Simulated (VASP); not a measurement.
# YTl4 (Fmmm) in VASP: single point with PBE

Aim: the single point of YTl4 with PBE.

All numbers are computed with VASP 6.6.1; they aren't measurements. Logs are shortened: lines on timing, memory, paths and dates and some standing lists are left out, and cuts for length are marked.

## 1. The cell of the first run

It takes space group Fmmm (No. 69, orthorhombic). The conventional cell has a = 6.300 Å, b = 8.906 Å, c = 12.292 Å, α = 90.00°, β = 90.00°, γ = 90.00°. Y (site symmetry mmm) has 10 Tl at 3.02 to 3.79 Å within 4.0 Å. Tl (site symmetry m2m) has 5 Tl at 2.87 to 3.52 Å and 3 Y at 3.02 to 3.46 Å within 3.8 Å. Within 4.1 Å of Tl (site symmetry 2/m) lie 4 Tl at 3.15 to 3.17 Å and 2 Y at 3.79 Å.

The cell was generated, and may not be a known phase.

## 2. Single point, PBE

File INCAR:

```
  ALGO = Normal
  EDIFF = 1E-6
  ENCUT = 500
  GGA = PE
  GGA_COMPAT = F
  ISIF = 2
  ISMEAR = 0
  LASPH = T
  LCHARG = T
  LELF = T
  LREAL = F
  LVHAR = T
  LWAVE = F
  NBANDS = 40
  NELM = 120
  PREC = Accurate
  SIGMA = 0.2
```

File KPOINTS:

```
k-points
0
Gamma
  4 4 4
```

File POSCAR:

```
YTl4
1.0
    0.0000000000      6.1459142709      4.4531997477
    3.1500977456      0.0000000000      4.4531997477
    3.1500977456      6.1459142709      0.0000000000
Y Tl
1 4
Direct
    0.5000000000      0.5000000000      0.5000000000
    0.8386102201      0.8386102201      0.1613897799
    0.1613897799      0.1613897799      0.8386102201
    0.5000000000      0.0000000000      0.0000000000
    0.0000000000      0.5000000000      0.5000000000
```

Potentials or basis: VASP PAW PBE potentials, release 64 (Y_sv, Tl_d).

The run is started by

```bash
> cat potpaw_PBE.64/Y_sv/POTCAR potpaw_PBE.64/Tl_d/POTCAR > POTCAR
> mpirun -np 1 vasp_std > vasp.out
```

OUTCAR:

```text
EDIFF = 1E-6
   ENCUT = 500
   GGA = PE
   ISIF = 2
   ISMEAR = 0
   LASPH = T
   LREAL = F
   NELM = 120
   PREC = Accurate

 ion  position               nearest neighbor table
   1  0.500  0.500  0.500-   2 3.02   3 3.02   3 3.46   3 3.46   2 3.46   2 3.46   5 3.79   4 3.79
                             4 3.79   5 3.79
   2  0.839  0.839  0.161-   3 2.87   1 3.02   4 3.17   5 3.17   1 3.46   1 3.46   3 3.52   3 3.52

   3  0.161  0.161  0.839-   2 2.87   1 3.02   4 3.17   5 3.17   1 3.46   1 3.46   2 3.52   2 3.52

   4  0.500  0.000  0.000-   5 3.15   5 3.15   2 3.17   3 3.17   1 3.79   1 3.79
   5  0.000  0.500  0.500-   4 3.15   4 3.15   2 3.17   3 3.17   1 3.79   1 3.79

  LATTYP: Found a face centered orthorhombic cell.
 ALAT       =     6.3001954912
 B/A-ratio  =     1.4136703389
 C/A-ratio  =     1.9510233546

  Lattice vectors:

 A1 = (   0.0000000000,   6.1459142709,   4.4531997477)
 A2 = (  -3.1500977456,   6.1459142709,   0.0000000000)
 A3 = (  -3.1500977456,   0.0000000000,   4.4531997477)

Analysis of symmetry for initial positions (statically):
=====================================================================
 Subroutine PRICEL returns:
 Original cell was already a primitive cell.

 Routine SETGRP: Setting up the symmetry group for a
 face centered orthorhombic supercell.

 Subroutine GETGRP returns: Found  8 space group operations
 (whereof  8 operations were pure point group operations)
 out of a pool of  8 trial point group operations.

The static configuration has the point symmetry D_2h.

Analysis of symmetry for dynamics (positions and initial velocities):
=====================================================================
 Subroutine PRICEL returns:
 Original cell was already a primitive cell.

 Routine SETGRP: Setting up the symmetry group for a
 face centered orthorhombic supercell.

 Subroutine GETGRP returns: Found  8 space group operations
 (whereof  8 operations were pure point group operations)
 out of a pool of  8 trial point group operations.

The dynamic configuration has the point symmetry D_2h.

 Subroutine INISYM returns: Found  8 space group operations
 (whereof  8 operations are pure point group operations),
 and found     1 'primitive' translations

----------------------------------------------------------------------------------------
[... 90 lines left out ...]
   ENCUT  =  500.0 eV  36.75 Ry    6.06 a.u.  13.84  9.95 12.59*2*pi/ulx,y,z
   NELM   =    120;   NELMIN=  2; NELMDL= -5     # of ELM steps
   EDIFF  = 0.1E-05   stopping-criterion for ELM
   LREAL  =      F    real-space projection
   EDIFFG = 0.1E-04   stopping-criterion for IOM
   NSW    =      0    number of steps for IOM
   IBRION =     -1    ionic relax: 0-MD 1-quasi-New 2-CG
   NFREE  =      0    steps in history (QN), initial steepest desc. (CG)
   ISIF   =      2    stress and relaxation
   ISYM   =      2    0-nonsym 1-usesym 2-fastsym
   POTIM  = 0.5000    time-step for ionic-motion
   TEBEG  =    0.0;   TEEND  =   0.0 temperature during run
   PSTRESS=    0.0 pullay stress
   NELECT =      63.0000    total number of electrons
   NUPDOWN=      -1.0000    fix difference up-down
   EMIN   =  10.00;   EMAX   =-10.00  energy-range for DOS
   EFERMI =   0.00;   METHOD = LEGACY
   ISMEAR =     0;   SIGMA  =   0.20  broadening in eV -4-tet -1-fermi 0-gaus
   EFERMI_NEDOS =   21; number of points for ismear=-14 and -15
   IALGO  =     38    algorithm
   IMIX   =      4    mixing-type and parameters
     AMIX     =   0.40;   BMIX     =  1.00
     AMIX_MAG =   1.60;   BMIX_MAG =  1.00
  volume/ion in A,a.u.               =      34.49       232.72
  Fermi-wavevector in a.u.,A,eV,Ry     =   1.170355  2.211649 18.636305  1.369730
  Thomas-Fermi vector in A             =   2.306814
   LORBIT       =      0    0 simple, 1 ext, 2 COOP (PROOUT), +10 PAW based schemes
   GGA     = PE    functional components
   LHFCALC =     F    Hartree Fock is set to
   AEXX    =    0.0000 exact exchange contribution
   IVDW    =     0    specifies the selected vdW correction
   LEPSILON=     F    determine dielectric tensor
   LRPA    =     F    only Hartree local field effects (RPA)
 non-spin polarized calculation
 Gauss-broadening in eV      SIGMA  =   0.20
  energy-cutoff  :      500.00
  volume of cell :      172.43
 maximum number of plane-waves:      4420
   NGX = 27   NGY = 19   NGZ = 25

 number of electron      63.0000009 magnetization

 Free energy of the ion-electron system (eV)
  ---------------------------------------------------
  ext. energy  EPLUGINS =         0.00000000
  ---------------------------------------------------
  free energy    TOTEN  =       -14.63690099 eV

  energy without entropy =      -14.56159756  energy(sigma->0) =      -14.59924928

 E-fermi :   4.5421     XC(G=0):  -9.1549

 val. band max:        4.5280494207   @ k =   0.2500   0.0000   0.2500
 cond. band min:       4.5523197230   @ k =   0.5000   0.0000   0.5000
 fundamental gap:      0.0242703023
 Fermi energy:         4.5420636870

 k-point     1 :       0.0000    0.0000    0.0000
  band No.  band energies     occupation
      1     -39.2375      2.00000
      2     -19.2453      2.00000
      3     -19.1891      2.00000
      4     -19.1678      2.00000
      5      -7.6328      2.00000
      6      -7.5106      2.00000
[... 763 lines left out ...]
     39       7.3293      0.00000
     40       9.0554      0.00000

------------------------ aborting loop because EDIFF is reached ----------------------------------------

  FORCE on cell =-STRESS in cart. coord.  units (eV):
  Direction    XX          YY          ZZ          XY          YZ          ZX
  --------------------------------------------------------------------------------------
  -------------------------------------------------------------------------------------
  Total       -0.0055222      0.1061776      0.0452490      0.0000000      0.0000000      0.0000000
  in kB       -0.0513108      0.9865767      0.4204423      0.0000000      0.0000000      0.0000000
  external PRESSURE =       0.4519027 kB  Pullay stress =       0.0000000 kB

 VOLUME and BASIS-vectors are now :
 -----------------------------------------------------------------------------
  energy-cutoff  :      500.00
  volume of cell :      172.43
      direct lattice vectors                 reciprocal lattice vectors
     0.000000000  6.145914271  4.453199748    -0.158725233  0.081354861  0.112278817
     3.150097746  0.000000000  4.453199748     0.158725233 -0.081354861  0.112278817
     3.150097746  6.145914271  0.000000000     0.158725233  0.081354861 -0.112278817

 POSITION                                       TOTAL-FORCE (eV/Angst)
 -----------------------------------------------------------------------------------
      3.15010      6.14591      4.45320        -0.000000      0.000000      0.000000
      3.15010      6.14591      7.46900         0.000000      0.000000      0.025802
      3.15010      6.14591      1.43740         0.000000      0.000000     -0.025802
      0.00000      3.07296      2.22660         0.000000     -0.000000      0.000000
      3.15010      3.07296      2.22660         0.000000      0.000000      0.000000
 -----------------------------------------------------------------------------------
    total drift:                                0.000000      0.000000     -0.000000

  FREE ENERGIE OF THE ION-ELECTRON SYSTEM (eV)
  ---------------------------------------------------
  free  energy   TOTEN  =       -14.6369009924 eV

  energy  without entropy=      -14.5615975634  energy(sigma->0) =      -14.59924928
```

stdout:

```text
POSCAR found type information on POSCAR Y Tl
 POSCAR found :  2 types and       5 ions
 scaLAPACK will be used
 LDA part: xc-table for (Slater+PW92), standard interpolation
 POSCAR, INCAR and KPOINTS ok, starting setup
 FFT: planning ... GRIDC
 FFT: planning ... GRID_SOFT
 FFT: planning ... GRID
 WAVECAR not read
 entering main loop
```

Run time: 4 min. Hardware: 1 thread of Intel Xeon 8481C, shared host; peak memory 0.38 GiB.

Results:

| Item | Value |
| --- | --- |
| Free energy | -14.6369 eV |
| Pressure | 0.0 GPa |
| Largest force | 0.026 eV/Å |
| Band gap on the k mesh | zero (an odd number of electrons rules out a gap without spin polarisation) |

Forces on the atoms (eV/Å):
```
Y    0.000  0.000  0.000
Tl   0.000  0.000  0.026
Tl   0.000  0.000 -0.026
Tl   0.000  0.000  0.000
Tl   0.000  0.000  0.000
```

Caveat: spin-orbit coupling is left out, which moves the levels of the heavy elements.

The gap in the log of VASP goes by the Fermi energy; the results here count the filled bands.